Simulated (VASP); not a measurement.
# AlN (P6_3/mmc) in VASP: a series of runs

Aim: see how the results for AlN move with the level of theory and the settings. Levels: PBEsol, r2SCAN. Tasks: G0W0 quasiparticle levels.

Program: VASP 6.6.1. These are calculated values, not measurements. Logs are shortened: lines on timing, memory, paths and dates and some standing lists are left out, and cuts for length are marked.

### 1 The cell of the first run

The structure is hexagonal, space group P6_3/mmc (No. 194). Conventional cell: a = 3.292 Å, b = 3.292 Å, c = 4.137 Å, α = 90.00°, β = 90.00°, γ = 120.00°. Al (site symmetry -6m2) has 5 N at 1.90 to 2.07 Å within 2.5 Å. N (site symmetry -6m2) has 5 Al at 1.90 to 2.07 Å within 2.5 Å.

### 2 G0W0 quasiparticle levels, PBEsol

POSCAR reads:

```
AlN
1.0
    3.2923467877      0.0000000000      0.0000000000
   -1.6461733939      2.8512559562      0.0000000000
    0.0000000000      0.0000000000      4.1369586102
Al N
2 2
Direct
    0.3333333333      0.6666666667      0.2500000000
    0.6666666667      0.3333333333      0.7500000000
    0.6666666667      0.3333333333      0.2500000000
    0.3333333333      0.6666666667      0.7500000000
```

INCAR.step1 reads:

```
SYSTEM = AlN
PREC     = Accurate       ! precision mode
ENCUT    = 500            ! plane-wave cutoff, eV
EDIFF    = 1E-8           ! SCF threshold, eV
ISMEAR   = 0              ! smearing method
SIGMA    = 0.01           ! smearing width, eV
LREAL    = .FALSE.        ! projectors in reciprocal space
LASPH    = .TRUE.         ! aspherical terms in the spheres
NELM     = 80             ! most SCF steps
ALGO     = Normal         ! electronic algorithm
LWAVE    = .TRUE.         ! write WAVECAR
LCHARG   = .FALSE.        ! write CHGCAR
GGA      = PS             ! functional
```

INCAR.step2 reads:

```
SYSTEM = AlN
PREC     = Accurate       ! precision mode
ENCUT    = 500            ! plane-wave cutoff, eV
EDIFF    = 1E-8           ! SCF threshold, eV
ISMEAR   = 0              ! smearing method
SIGMA    = 0.01           ! smearing width, eV
LREAL    = .FALSE.        ! projectors in reciprocal space
LASPH    = .TRUE.         ! aspherical terms in the spheres
NELM     = 1              ! most SCF steps
ALGO     = Exact          ! electronic algorithm
LWAVE    = .TRUE.         ! write WAVECAR
LCHARG   = .FALSE.        ! write CHGCAR
GGA      = PS             ! functional
NBANDS   = 59             ! bands
LOPTICS  = .TRUE.         ! frequency-dependent dielectric function
ISTART   = 1
```

INCAR.step3 reads:

```
SYSTEM = AlN
PREC     = Accurate       ! precision mode
ENCUT    = 500            ! plane-wave cutoff, eV
EDIFF    = 1E-8           ! SCF threshold, eV
ISMEAR   = 0              ! smearing method
SIGMA    = 0.01           ! smearing width, eV
LREAL    = .FALSE.        ! projectors in reciprocal space
LASPH    = .TRUE.         ! aspherical terms in the spheres
ALGO     = EVGW0          ! electronic algorithm
LWAVE    = .FALSE.        ! write WAVECAR
LCHARG   = .FALSE.        ! write CHGCAR
GGA      = PS             ! functional
NELMGW   = 1            
NBANDS   = 59             ! bands
ENCUTGW  = 60.0           ! cutoff of the response function
NOMEGA   = 48             ! frequency points
PRECFOCK = Fast         
ISTART   = 1            
NBANDSGW = 16
```

KPOINTS reads:

```
Automatic mesh
0
G
  3 3 2
  0 0 0
```

Potentials or basis: VASP PAW PBE potentials, release 64 (Al_GW, N_GW).

Started as:

```bash
cat potpaw_PBE.64/Al_GW/POTCAR potpaw_PBE.64/N_GW/POTCAR > POTCAR
cp INCAR.step1 INCAR
mpirun -np 1 vasp_std > vasp.out
cp INCAR.step2 INCAR
mpirun -np 1 vasp_std > vasp.out
cp INCAR.step3 INCAR
mpirun -np 1 vasp_std > vasp.out
```

OUTCAR:

```text
SYSTEM = AlN
   PREC = Accurate
   ENCUT = 500
   EDIFF = 1E-8
   ISMEAR = 0
   LREAL = .FALSE.
   LASPH = .TRUE.
   GGA = PS
   NELMGW = 1
   ENCUTGW = 60.0
   PRECFOCK = Fast
   ISTART = 1

 ion  position               nearest neighbor table
   1  0.333  0.667  0.250-   3 1.90   3 1.90   3 1.90   4 2.07   4 2.07
   2  0.667  0.333  0.750-   4 1.90   4 1.90   4 1.90   3 2.07   3 2.07
   3  0.667  0.333  0.250-   1 1.90   1 1.90   1 1.90   2 2.07   2 2.07
   4  0.333  0.667  0.750-   2 1.90   2 1.90   2 1.90   1 2.07   1 2.07

  LATTYP: Found a hexagonal cell.
 ALAT       =     3.2923467877
 C/A-ratio  =     1.2565379278

  Lattice vectors:

 A1 = (   3.2923467877,   0.0000000000,   0.0000000000)
 A2 = (  -1.6461733939,   2.8512559562,   0.0000000000)
 A3 = (   0.0000000000,   0.0000000000,   4.1369586102)

Analysis of symmetry for initial positions (statically):
=====================================================================
 Subroutine PRICEL returns:
 Original cell was already a primitive cell.

 Routine SETGRP: Setting up the symmetry group for a
 hexagonal supercell.

 Subroutine GETGRP returns: Found 24 space group operations
 (whereof 12 operations were pure point group operations)
 out of a pool of 24 trial point group operations.

The static configuration has the point symmetry D_3d.
 The point group associated with its full space group is D_6h.

Analysis of symmetry for dynamics (positions and initial velocities):
=====================================================================
 Subroutine PRICEL returns:
 Original cell was already a primitive cell.

 Routine SETGRP: Setting up the symmetry group for a
 hexagonal supercell.

 Subroutine GETGRP returns: Found 24 space group operations
 (whereof 12 operations were pure point group operations)
 out of a pool of 24 trial point group operations.

The dynamic configuration has the point symmetry D_3d.
 The point group associated with its full space group is D_6h.

 Subroutine INISYM returns: Found 24 space group operations
 (whereof 12 operations are pure point group operations),
 and found     1 'primitive' translations

----------------------------------------------------------------------------------------

                                     Primitive cell

  volume of cell :      38.8350

  direct lattice vectors                    reciprocal lattice vectors
     3.292346788  0.000000000  0.000000000     0.303734711  0.175361317  0.000000000
    -1.646173394  2.851255956  0.000000000     0.000000000  0.350722634  0.000000000
     0.000000000  0.000000000  4.136958610     0.000000000  0.000000000  0.241723472

  length of vectors
     3.292346788  3.292346788  4.136958610     0.350722634  0.350722634  0.241723472

  position of ions in fractional coordinates (direct lattice)
     0.333333333  0.666666667  0.250000000
     0.666666667  0.333333333  0.750000000
     0.666666667  0.333333333  0.250000000
     0.333333333  0.666666667  0.750000000

  ion indices of the primitive-cell ions
   primitive index   ion index
                 1           1
                 2           2
                 3           3
                 4           4

----------------------------------------------------------------------------------------

 KPOINTS: Automatic mesh

Automatic generation of k-mesh.
 Grid dimensions read from file:
 generate k-points for:    3    3    2

 Generating k-lattice:

  Cartesian coordinates                     Fractional coordinates (reciprocal lattice)
     0.101244904  0.058453772  0.000000000     0.333333333  0.000000000  0.000000000
     0.000000000  0.116907545  0.000000000     0.000000000  0.333333333  0.000000000
     0.000000000  0.000000000  0.120861736     0.000000000  0.000000000  0.500000000

  Length of vectors
     0.116907545  0.116907545  0.120861736

  Shift w.r.t. Gamma in fractional coordinates (k-lattice)
     0.000000000  0.000000000  0.000000000

 Subroutine IBZKPT returns following result:
 ===========================================

 Found      6 irreducible k-points:

 Following reciprocal coordinates:
            Coordinates               Weight
  0.000000  0.000000  0.000000      1.000000
  0.333333  0.000000  0.000000      6.000000
  0.333333  0.333333  0.000000      2.000000
  0.000000  0.000000  0.500000      1.000000
  0.333333  0.000000  0.500000      6.000000
  0.333333  0.333333  0.500000      2.000000
   k-points           NKPTS =      6   k-points in BZ     NKDIM =     18   number of bands    NBANDS=     59
   number of dos      NEDOS =    301   number of ions     NIONS =      4
   total plane-waves  NPLWV =  17280
   dimension x,y,z NGX =    24 NGY =   24 NGZ =   30
   dimension x,y,z NGXF=    48 NGYF=   48 NGZF=   60
   ions per type =               2   2
   NGX,Y,Z   is equivalent  to a cutoff of  12.12, 12.12, 12.06 a.u.
   NGXF,Y,Z  is equivalent  to a cutoff of  24.24, 24.24, 24.11 a.u.
 SYSTEM =  AlN
   PREC   = accura    normal or accurate (medium, high low for compatibility)
   ISTART =      1    job   : 0-new  1-cont  2-samecut
   ICHARG =      0    charge: 1-file 2-atom 10-const
   ISPIN  =      1    spin polarized calculation?
   LNONCOLLINEAR =      F non collinear calculations
   LSORBIT =      F    spin-orbit coupling
   LASPH  =      T    aspherical Exc in radial PAW
   ENCUT  =  500.0 eV  36.75 Ry    6.06 a.u.   6.00  6.00  7.54*2*pi/ulx,y,z
   NELM   =     60;   NELMIN=  2; NELMDL=  0     # of ELM steps
   EDIFF  = 0.1E-07   stopping-criterion for ELM
   LREAL  =      F    real-space projection
   EDIFFG = 0.1E-06   stopping-criterion for IOM
   NSW    =      0    number of steps for IOM
   IBRION =     -1    ionic relax: 0-MD 1-quasi-New 2-CG
   NFREE  =      0    steps in history (QN), initial steepest desc. (CG)
   ISIF   =      0    stress and relaxation
   ISYM   =      3    0-nonsym 1-usesym 2-fastsym
   POTIM  = 0.5000    time-step for ionic-motion
   TEBEG  =    0.0;   TEEND  =   0.0 temperature during run
   PSTRESS=    0.0 pullay stress
   NELECT =      16.0000    total number of electrons
   NUPDOWN=      -1.0000    fix difference up-down
   EMIN   =  10.00;   EMAX   =-10.00  energy-range for DOS
   EFERMI =   0.00;   METHOD = LEGACY
   ISMEAR =     0;   SIGMA  =   0.01  broadening in eV -4-tet -1-fermi 0-gaus
   EFERMI_NEDOS =   21; number of points for ismear=-14 and -15
   IALGO  =     38    algorithm
   IMIX   =      4    mixing-type and parameters
     AMIX     =   0.40;   BMIX     =  1.00
     AMIX_MAG =   1.60;   BMIX_MAG =  1.00
  volume/ion in A,a.u.               =       9.71        65.52
  Fermi-wavevector in a.u.,A,eV,Ry     =   1.218168  2.302004 20.190137  1.483933
  Thomas-Fermi vector in A             =   2.353464
   LORBIT       =      0    0 simple, 1 ext, 2 COOP (PROOUT), +10 PAW based schemes
   GGA     = PS    functional components
   LHFCALC =     T    Hartree Fock is set to
   PRECFOCK=fast      Normal, Fast or Accurate (Low or Medium for compatibility)
   ENCUT4O =  -1.0   cutoff for four orbital integrals eV
   NKREDX  =     1    reduce k-point grid by
   NKREDY  =     1    reduce k-point grid by
   NKREDZ  =     1    reduce k-point grid by
   AEXX    =    1.0000 exact exchange contribution
   HFSCREEN=    0.0000 screening length (either q_TF or 0.3 A-1)
   HFSCREENC=   0.0000 screening length for correlation (either q_TF or 0.3 A-1)
   ENCUTFOCK=  -1.0 apply spherical cutoff to Coloumb kernel
   IVDW    =     0    specifies the selected vdW correction
   LEPSILON=     F    determine dielectric tensor
   LRPA    =     F    only Hartree local field effects (RPA)
   LRPAFORCE           =     F    calculate RPA forces
   ENCUTGW             =  60.0    cutoff for response function in eV
   ENCUTGWSOFT         =  48.0    soft cutoff for Coulomb kernel in GW response function in eV
   ENCUTLF             =  -1.0    cutoff for local field effects
   NELMGW              =     1    number of iterations in solving QP/BSE equation
   NELMHF              =     1    number of iterations in the inner HF iteration
   NKREDLFX            =     1    NKREDLFY  =   1   NKREDLFZ  =   1
 non-spin polarized calculation
 Gauss-broadening in eV      SIGMA  =   0.01
  energy-cutoff  :      500.00
  volume of cell :       38.83
 maximum number of plane-waves:      1002
  NGX = 14; NGY = 14; NGZ = 18
   NGX = 13   NGY = 13   NGZ = 15
 maximum number of plane-waves:        48
 NGX is ok and might be reduce to    10

 QP shifts <psi_nk| G(iteration)W_0 |psi_nk>: iteration 1
 for sc-GW calculations column KS-energies equals QP-energies in previous step
 and V_xc(KS)=  KS-energies - (<T + V_ion + V_H > + <T+V_H+V_ion>^1  + <V_x>^1)

 k-point   1 :       0.0000    0.0000    0.0000
  band No.  KS-energies  QP-energies   sigma(KS)   V_xc(KS)     V^pw_x(r,r')   Z            occupation Imag(sigma)

      1      -9.9188     -11.2636     -16.5151     -14.7047     -24.7876       0.7428       2.0000       1.3953
      2      -6.0808      -7.2246     -18.3848     -16.8360     -26.1884       0.7385       2.0000       0.8777
      3      -0.0269      -0.8820     -14.6633     -13.5111     -19.3602       0.7421       2.0000       0.2836
      4       3.6765       3.0987     -16.4376     -15.6931     -20.4884       0.7761       2.0000       0.1524
      5       3.6765       3.0987     -16.4376     -15.6931     -20.4884       0.7761       2.0000       0.1524
      6       5.4043       5.0046     -16.9691     -16.4597     -20.7463       0.7845       2.0000       0.1280
[... 8 lines left out ...]
     15      18.9081      20.2763      -9.1592     -10.8581      -4.4387       0.8053       0.0000      -0.1682
     16      18.9081      20.2763      -9.1592     -10.8581      -4.4387       0.8053       0.0000      -0.1682

 k-point   2 :       0.3333    0.0000    0.0000
  band No.  KS-energies  QP-energies   sigma(KS)   V_xc(KS)     V^pw_x(r,r')   Z            occupation Imag(sigma)

      1      -8.7401      -9.9950     -16.9843     -15.2709     -25.0944       0.7324       2.0000       1.2177
      2      -6.3246      -7.4763     -18.3474     -16.7769     -26.1822       0.7333       2.0000       0.8893
      3       1.0606       0.2188     -14.7905     -13.6791     -19.0026       0.7574       2.0000       0.2178
      4       1.2698       0.4810     -15.0176     -13.9764     -19.4112       0.7577       2.0000       0.2270
      5       2.6687       1.9529     -15.8350     -14.9048     -19.9821       0.7694       2.0000       0.1719
      6       3.2269       2.5621     -15.8407     -14.9833     -19.6985       0.7753       2.0000       0.1576
[... 8 lines left out ...]
     15      18.4137      19.7335      -9.2852     -10.9642      -4.0922       0.7861       0.0000      -0.2426
     16      20.0862      21.8537     -11.6360     -13.9383      -6.3783       0.7677       0.0000      -0.2577
[... 48 lines left out ...]
      5       3.8893       3.2997     -16.2213     -15.4633     -20.1517       0.7779       2.0000       0.1493
      6       3.8893       3.2997     -16.2213     -15.4633     -20.1517       0.7779       2.0000       0.1493
[... 8 lines left out ...]
     15      18.0510      19.4657      -9.9117     -11.7111      -4.9664       0.7862       0.0000      -0.2036
     16      18.0510      19.4657      -9.9117     -11.7111      -4.9664       0.7862       0.0000      -0.2036

 k-point   6 :       0.3333    0.3333    0.5000
  band No.  KS-energies  QP-energies   sigma(KS)   V_xc(KS)     V^pw_x(r,r')   Z            occupation Imag(sigma)

      1      -7.0447      -8.2359     -18.0429     -16.4266     -25.9935       0.7370       2.0000       0.9957
      2      -7.0447      -8.2359     -18.0429     -16.4266     -25.9935       0.7370       2.0000       0.9957
      3       0.0284      -0.7972     -14.6871     -13.5780     -19.3028       0.7443       2.0000       0.2775
      4       0.0284      -0.7972     -14.6871     -13.5780     -19.3028       0.7443       2.0000       0.2775
      5       1.7428       0.8973     -14.5135     -13.4098     -18.4608       0.7660       2.0000       0.1924
      6       1.7428       0.8973     -14.5135     -13.4098     -18.4608       0.7660       2.0000       0.1924
[... 8 lines left out ...]
     15      19.7852      21.1039      -8.7807     -10.4611      -3.3991       0.7848       0.0000      -0.2630
     16      19.7852      21.1039      -8.7807     -10.4611      -3.3991       0.7848       0.0000      -0.2630
```

It took 73 s on 1 thread of Intel Xeon 8259CL, shared host; peak memory 0.32 GiB.

What came out:

```
Band gap on the k mesh, mean-field level : 3.38 eV, direct
Quasiparticle gap                        : 4.45 eV
Least direct quasiparticle gap           : 4.45 eV
```

Caveat: the k points lie up to 0.76 Å⁻¹ apart; bands, screening cutoff and mesh are small and nothing is extrapolated, so the quasiparticle values aren't converged.

(Continued in part 2 of 2.)
